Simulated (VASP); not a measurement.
# GaP (F-43m) in VASP: a series of runs

Runs on GaP. Level: PBE. Tasks: vibrations by perturbation theory, elastic constants.

Everything below comes from runs of VASP 6.6.1. Logs are shortened: lines on timing, memory, paths and dates and some standing lists are left out, and cuts for length are marked.

### Step 1. The cell of the first run

Symmetry: F-43m, No. 216, cubic system. The conventional cell has a = 4.945 Å, b = 4.945 Å, c = 4.945 Å, α = 90.00°, β = 90.00°, γ = 90.00°. Ga (site symmetry -43m) has 4 P at 2.14 Å within 2.8 Å. P (site symmetry -43m) has 4 Ga at 2.14 Å within 2.8 Å.

### Step 2. Vibrations by perturbation theory, PBE

INCAR

```
PREC = Accurate
ENCUT = 520
EDIFF = 1E-8
ISMEAR = 0
SIGMA = 0.01
LREAL = F
LASPH = T
NELM = 80
ALGO = Normal
ISIF = 2
LWAVE = F
LCHARG = F
GGA = PE
IBRION = 8
NSW = 1
LEPSILON = T
```

KPOINTS

```
Automatic mesh
0
Gamma
  10 10 10
```

POSCAR

```
GaP
1.0
    0.0000000000      2.4727286218      2.4727286218
    2.4727286218      0.0000000000      2.4727286218
    2.4727286218      2.4727286218      0.0000000000
Ga P
1 1
Direct
    0.0000000000      0.0000000000      0.0000000000
    0.7500000000      0.7500000000      0.7500000000
```

Potentials or basis: VASP PAW PBE potentials, release 64 (Ga_d, P).

Command:

```bash
> cat potpaw_PBE.64/Ga_d/POTCAR potpaw_PBE.64/P/POTCAR > POTCAR
> mpirun -np 1 vasp_std > vasp.out
```

OUTCAR:

```text
PREC = Accurate
   ENCUT = 520
   EDIFF = 1E-8
   ISMEAR = 0
   LREAL = F
   LASPH = T
   NELM = 80
   ISIF = 2
   GGA = PE
   IBRION = 8
   NSW = 1
   LEPSILON = T

 ion  position               nearest neighbor table
   1  0.000  0.000  0.000-   2 2.14   2 2.14   2 2.14   2 2.14
   2  0.750  0.750  0.750-   1 2.14   1 2.14   1 2.14   1 2.14

  LATTYP: Found a face centered cubic cell.
 ALAT       =     4.9454572436

  Lattice vectors:

 A1 = (   0.0000000000,   2.4727286218,   2.4727286218)
 A2 = (   2.4727286218,   0.0000000000,   2.4727286218)
 A3 = (   2.4727286218,   2.4727286218,   0.0000000000)

Analysis of symmetry for initial positions (statically):
=====================================================================
 Subroutine PRICEL returns:
 Original cell was already a primitive cell.

 Routine SETGRP: Setting up the symmetry group for a
 face centered cubic supercell.

 Subroutine GETGRP returns: Found 24 space group operations
 (whereof 24 operations were pure point group operations)
 out of a pool of 48 trial point group operations.

The static configuration has the point symmetry T_d .

Analysis of symmetry for dynamics (positions and initial velocities):
=====================================================================
 Subroutine PRICEL returns:
 Original cell was already a primitive cell.

 Routine SETGRP: Setting up the symmetry group for a
 face centered cubic supercell.

 Subroutine GETGRP returns: Found 24 space group operations
 (whereof 24 operations were pure point group operations)
 out of a pool of 48 trial point group operations.

The dynamic configuration has the point symmetry T_d .

 Subroutine INISYM returns: Found 24 space group operations
 (whereof 24 operations are pure point group operations),
 and found     1 'primitive' translations

----------------------------------------------------------------------------------------
[... 615 lines left out ...]
     0.00000  0.00380 23.68732
     0.00000 23.68732  0.00380

 MACROSCOPIC STATIC DIELECTRIC TENSOR (including local field effects in DFT)
 ------------------------------------------------------
           9.883489     0.000000     0.000000
           0.000000     9.883489     0.000000
           0.000000     0.000000     9.883489
 ------------------------------------------------------

 PIEZOELECTRIC TENSOR (including local field effects)  for field in x, y, z        (e  Angst)
          XX          YY          ZZ          XY          YZ          ZX
  --------------------------------------------------------------------------------
  x    -0.00000    -0.00000    -0.00000     0.00000     1.25272     0.00000
  y     0.00000     0.00000     0.00000    -0.00000     0.00000     1.25272
  z     0.00000     0.00000    -0.00000     1.25272    -0.00000     0.00000

 PIEZOELECTRIC TENSOR (including local field effects)  for field in x, y, z        (C/m^2)
          XX          YY          ZZ          XY          YZ          ZX
  --------------------------------------------------------------------------------
  x    -0.00000    -0.00000    -0.00000     0.00000     0.66375     0.00000
  y     0.00000     0.00000     0.00000    -0.00000     0.00000     0.66375
  z     0.00000     0.00000    -0.00000     0.66375    -0.00000     0.00000

 BORN EFFECTIVE CHARGES (including local field effects) (in |e|, cummulative output)
 ---------------------------------------------------------------------------------
 ion    1
    1     1.70223     0.00000     0.00000
    2     0.00000     1.70223     0.00000
    3    -0.00000     0.00000     1.70223
 ion    2
    1    -1.70223    -0.00000     0.00000
    2    -0.00000    -1.70223    -0.00000
    3     0.00000     0.00000    -1.70223

 INTERNAL STRAIN TENSOR FOR ION    2 for displacements in x,y,z  (eV/Angst):
          X           Y           Z          XY          YZ          ZX
  --------------------------------------------------------------------------------
  x     0.00000     0.00000     0.00000     0.00000    23.68732     0.00000
  y     0.00000    -0.00000     0.00000     0.00000     0.00000    23.68732
  z     0.00000     0.00000     0.00000    23.68732     0.00000     0.00000

 SECOND DERIVATIVES (NOT SYMMETRIZED)
 ------------------------------------
               1X          1Y          1Z          2X          2Y          2Z
  1X   -19.818041    0.000000    0.000000   19.818041    0.000000    0.000000
  1Y     0.000000  -19.818041    0.000000    0.000000   19.818041    0.000000
  1Z     0.000000    0.000000  -19.818041    0.000000    0.000000   19.818041
  2X    19.792025    0.000000    0.000000  -19.792025    0.000000    0.000000
  2Y     0.000000   19.792025    0.000000    0.000000  -19.792025    0.000000
  2Z     0.000000    0.000000   19.792025    0.000000    0.000000  -19.792025

 Eigenvectors and eigenvalues of the dynamical matrix
 ----------------------------------------------------

   1 f  =   15.021221 THz    94.381114 2PiTHz  501.053993 cm-1    62.122750 meV
             X         Y         Z           dx          dy          dz
      0.000000  0.000000  0.000000     0.554866    0.000000   -0.000000
      3.709093  3.709093  3.709093    -0.831940    0.000000    0.000000
[... 21 lines left out ...]
   6 f/i=    0.004554 THz     0.028615 2PiTHz    0.151911 cm-1     0.018834 meV
             X         Y         Z           dx          dy          dz
      0.000000  0.000000  0.000000    -0.764127   -0.189406    0.268997
      3.709093  3.709093  3.709093    -0.509637   -0.126325    0.179409

--------------------------------------------------------------------------------------------------------

 MACROSCOPIC STATIC DIELECTRIC TENSOR IONIC CONTRIBUTION
 ------------------------------------------------------
           0.875527     0.000000    -0.000000
           0.000000     0.875527     0.000000
          -0.000000     0.000000     0.875527
 ------------------------------------------------------

 ELASTIC MODULI CONTR FROM IONIC RELAXATION (kBar)
 Direction    XX          YY          ZZ          XY          YZ          ZX
 --------------------------------------------------------------------------------
 XX          -0.0000     -0.0000     -0.0000     -0.0000     -0.0000      0.0000
 YY          -0.0000     -0.0000     -0.0000     -0.0000     -0.0000      0.0000
 ZZ          -0.0000     -0.0000     -0.0000     -0.0000     -0.0000      0.0000
 XY          -0.0000     -0.0000     -0.0000  -1495.9640      0.0000      0.0000
 YZ          -0.0000     -0.0000     -0.0000      0.0000  -1495.9640      0.0000
 ZX           0.0000      0.0000      0.0000      0.0000      0.0000  -1495.9640
 --------------------------------------------------------------------------------

 PIEZOELECTRIC TENSOR IONIC CONTR  for field in x, y, z        (C/m^2)
          XX          YY          ZZ          XY          YZ          ZX
  --------------------------------------------------------------------------------
  x    -0.00000    -0.00000    -0.00000     0.00000    -1.07688    -0.00000
  y     0.00000     0.00000     0.00000    -0.00000    -0.00000    -1.07688
  z    -0.00000    -0.00000    -0.00000    -1.07688     0.00000     0.00000
```

stdout:

```text
POSCAR found type information on POSCAR GaP
 POSCAR found :  2 types and       2 ions
 scaLAPACK will be used
 LDA part: xc-table for (Slater+PW92), standard interpolation
 POSCAR, INCAR and KPOINTS ok, starting setup
 FFT: planning ... GRIDC
 FFT: planning ... GRID_SOFT
 FFT: planning ... GRID
 WAVECAR not read
 entering main loop
[... 23 lines left out ...]
  Direction:   3
 dielectric tensor                  component  3 :     1.955     2.332     9.883
 Linear response DOF=           2
 Linear response progress:
 first order change of Fermi-energy   0.38191E+00
 force on displaced ion       1 direction 1 : -19.818  -0.000  -0.000
 Born effective charge ion    1 direction 1 :   1.685   0.000   0.000
 Linear response progress:
 first order change of Fermi-energy  -0.36182E+00
 force on displaced ion       2 direction 1 : -19.792  -0.000  -0.000
 Born effective charge ion    2 direction 1 :  -1.716   0.000   0.000
 Born effective charges drift removed
 Linear response finished
```

Run time: 7.7 min. Hardware: 1 thread of AMD EPYC 9R45 (Zen 5), shared host; peak memory 0.29 GiB.

What came out:

| Quantity | Value |
| --- | --- |
| Electronic dielectric tensor (diagonal) | 9.88 |
| Born charges (mean of the diagonal) | Ga +1.70; P -1.70 e |
| Highest phonon frequency at Γ, LO-TO splitting left out | 501 cm⁻¹ |

Phonon frequencies in cm⁻¹ (negative: imaginary):
| q point | frequencies |
| --- | --- |
| (0.000, 0.000, 0.000) | 0 0 0 501 501 501 |

Electronic dielectric tensor:
```
9.88 0.00 0.00
0.00 9.88 0.00
0.00 0.00 9.88
```

Born effective charge tensors (e):
atom 1, Ga
```
1.70 0.00 0.00
0.00 1.70 0.00
0.00 0.00 1.70
```
atom 2, P
```
-1.70  0.00  0.00
 0.00 -1.70  0.00
 0.00  0.00 -1.70
```

Caveat: the cell stands under pressure or tension, which shifts response properties.

### Step 3. Vibrations by perturbation theory, PBE

This run uses another cell than the first one, of 16.98 Å³/atom.

INCAR

```
  ALGO = Normal
  EDIFF = 1E-8
  ENCUT = 520
  GGA = PE
  IBRION = 8
  ISIF = 2
  ISMEAR = 0
  LASPH = T
  LCHARG = T
  LEPSILON = T
  LREAL = F
  LWAVE = F
  NELM = 60
  NSW = 1
  PREC = Accurate
  SIGMA = 0.01
```

KPOINTS

```
k-points
0
Gamma
  10 10 10
```

POSCAR

```
GaP
1.0
    0.0000000000      2.5701805634      2.5701805634
    2.5701805634      0.0000000000      2.5701805634
    2.5701805634      2.5701805634      0.0000000000
Ga P
1 1
Direct
    0.0000000000      0.0000000000      0.0000000000
    0.7500000000      0.7500000000      0.7500000000
```

Potentials or basis: VASP PAW PBE potentials, release 64 (Ga_d, P).

Command:

```bash
> cat potpaw_PBE.64/Ga_d/POTCAR potpaw_PBE.64/P/POTCAR > POTCAR
> mpirun -np 1 vasp_std > vasp.out
```

OUTCAR:

```text
EDIFF = 1E-8
   ENCUT = 520
   GGA = PE
   IBRION = 8
   ISIF = 2
   ISMEAR = 0
   LASPH = T
   LEPSILON = T
   LREAL = F
   NELM = 60
   NSW = 1
   PREC = Accurate

 ion  position               nearest neighbor table
   1  0.000  0.000  0.000-   2 2.23   2 2.23   2 2.23   2 2.23
   2  0.750  0.750  0.750-   1 2.23   1 2.23   1 2.23   1 2.23

  LATTYP: Found a face centered cubic cell.
 ALAT       =     5.1403611268

[... 710 lines left out ...]
      0.000000  0.000000  0.000000     0.000000    0.554920    0.000000
      3.855271  3.855271  3.855271     0.000000   -0.831904    0.000000
[... 21 lines left out ...]
   6 f/i=    0.004844 THz     0.030436 2PiTHz    0.161580 cm-1     0.020033 meV
             X         Y         Z           dx          dy          dz
      0.000000  0.000000  0.000000     0.000000    0.000000    0.831904
      3.855271  3.855271  3.855271     0.000000    0.000000    0.554920

--------------------------------------------------------------------------------------------------------

 MACROSCOPIC STATIC DIELECTRIC TENSOR IONIC CONTRIBUTION
 ------------------------------------------------------
           1.262414    -0.000000    -0.000000
          -0.000000     1.262414    -0.000000
          -0.000000    -0.000000     1.262414
 ------------------------------------------------------

 ELASTIC MODULI CONTR FROM IONIC RELAXATION (kBar)
 Direction    XX          YY          ZZ          XY          YZ          ZX
 --------------------------------------------------------------------------------
 XX          -0.0000     -0.0000     -0.0000     -0.0000      0.0000      0.0000
 YY          -0.0000     -0.0000     -0.0000     -0.0000     -0.0000      0.0000
 ZZ          -0.0000     -0.0000     -0.0000      0.0000     -0.0000      0.0000
 XY          -0.0000     -0.0000      0.0000   -792.3660      0.0000      0.0000
 YZ           0.0000     -0.0000     -0.0000      0.0000   -792.3660      0.0000
 ZX           0.0000      0.0000      0.0000      0.0000      0.0000   -792.3660
 --------------------------------------------------------------------------------

 PIEZOELECTRIC TENSOR IONIC CONTR  for field in x, y, z        (C/m^2)
          XX          YY          ZZ          XY          YZ          ZX
  --------------------------------------------------------------------------------
  x     0.00000    -0.00000    -0.00000     0.00000    -0.94110     0.00000
  y     0.00000     0.00000     0.00000     0.00000     0.00000    -0.94110
  z    -0.00000    -0.00000     0.00000    -0.94110     0.00000     0.00000
```

stdout:

```text
POSCAR found type information on POSCAR GaP
 POSCAR found :  2 types and       2 ions
 scaLAPACK will be used
 LDA part: xc-table for (Slater+PW92), standard interpolation
 POSCAR, INCAR and KPOINTS ok, starting setup
 FFT: planning ... GRIDC
 FFT: planning ... GRID_SOFT
 FFT: planning ... GRID
 WAVECAR not read
 entering main loop
[... 23 lines left out ...]
  Direction:   3
 dielectric tensor                  component  3 :     1.957     2.244     9.839
 Linear response DOF=           2
 Linear response progress:
 first order change of Fermi-energy   0.39130E-03
 force on displaced ion       1 direction 1 : -15.190   0.000   0.000
 Born effective charge ion    1 direction 1 :   1.880   0.000   0.000
 Linear response progress:
 first order change of Fermi-energy  -0.19261E-03
 force on displaced ion       2 direction 1 : -15.166   0.000   0.000
 Born effective charge ion    2 direction 1 :  -1.909   0.000   0.000
 Born effective charges drift removed
 Linear response finished
```

Run time: 8.4 min. Hardware: 1 thread of AMD EPYC 9R45 (Zen 5), shared host; peak memory 0.31 GiB.

What came out:

- Electronic dielectric tensor (diagonal): 9.84
- Born charges (mean of the diagonal): Ga +1.90; P -1.90 e
- Highest phonon frequency at Γ, LO-TO splitting left out: 439 cm⁻¹

Phonon frequencies in cm⁻¹ (negative: imaginary):
```
              q point        frequencies
(0.000, 0.000, 0.000)  0 0 0 439 439 439
```

Electronic dielectric tensor:
```
9.84 0.00 0.00
0.00 9.84 0.00
0.00 0.00 9.84
```

Born effective charge tensors (e):
atom 1, Ga
```
1.90 0.00 0.00
0.00 1.90 0.00
0.00 0.00 1.90
```
atom 2, P
```
-1.90  0.00  0.00
 0.00 -1.90  0.00
 0.00  0.00 -1.90
```

Caveat: the cell stands under pressure or tension, which shifts response properties.

### Step 4. Elastic constants, PBE

This run uses another cell than the first one, of 17.73 Å³/atom.

INCAR

```
SYSTEM = GaP
PREC     = Accurate       ! precision mode
ENCUT    = 600            ! plane-wave cutoff, eV
EDIFF    = 1E-8           ! SCF threshold, eV
ISMEAR   = 0              ! smearing method
SIGMA    = 0.01           ! smearing width, eV
LREAL    = .FALSE.        ! projectors in reciprocal space
LASPH    = .TRUE.         ! aspherical terms in the spheres
NELM     = 60             ! most SCF steps
ALGO     = Normal         ! electronic algorithm
ISIF     = 3              ! what is computed and relaxed
LWAVE    = .FALSE.        ! write WAVECAR
LCHARG   = .TRUE.         ! write CHGCAR
GGA      = PE             ! functional
IBRION   = 6              ! ionic algorithm
NFREE    = 2            
POTIM    = 0.015          ! step
NSW      = 1              ! ionic steps
```

KPOINTS

```
Automatic mesh
0
G
  10 10 10
  0 0 0
```

POSCAR

```
GaP
1.0
    0.0000000000      2.6074543209      2.6074543209
    2.6074543209      0.0000000000      2.6074543209
    2.6074543209      2.6074543209      0.0000000000
Ga P
1 1
Direct
    0.0000000000      0.0000000000      0.0000000000
    0.7500000000      0.7500000000      0.7500000000
```

Command:

```bash
> cat potpaw_PBE.64/Ga_d/POTCAR potpaw_PBE.64/P/POTCAR > POTCAR
> mpirun -np 1 vasp_std > vasp.out
```

Run time: 12 min. Hardware: 1 thread of AMD EPYC 9R45 (Zen 5), shared host; peak memory 0.38 GiB.

The run converged. Its results:

* Elastic constants C11, C12, C44: 195, 125, 73 GPa
* Voigt bulk modulus: 148 GPa
* Highest phonon frequency at Γ, LO-TO splitting left out: 417 cm⁻¹

Phonon frequencies in cm⁻¹ (negative: imaginary):
```tsv
q point	frequencies
(0.000, 0.000, 0.000)	0 0 0 417 417 417
```

Elastic tensor in Voigt notation (GPa, in the Cartesian axes of the cell as first typed):
```
195 125 125   0   0   0
125 195 125   0   0   0
125 125 195   0   0   0
  0   0   0  73   0   0
  0   0   0   0  73   0
  0   0   0   0   0  73
```

Clamped-ion elastic tensor (GPa):
```
195 125 125   0   0   0
125 195 125   0   0   0
125 125 195   0   0   0
  0   0   0 137   0   0
  0   0   0   0 137   0
  0   0   0   0   0 137
```

Note on the elastic constants: the cell is under a pressure of 17.8 GPa, the mean of the first three numbers on the first "in kB" line of OUTCAR. By the convention of its IBRION = 6 tables, VASP leaves the pressure out of the nine constants of the upper-left block (C11, C12, …, C33). The slopes of stress against strain, which give the moduli and decide stability, include it. So 17.8 GPa was added to those nine, and the others, such as C44, are unchanged. That makes C11 195 GPa in place of 178, and the Voigt bulk modulus 148 GPa in place of 130.

Caveat: the cell is under stress, which shifts elastic constants.
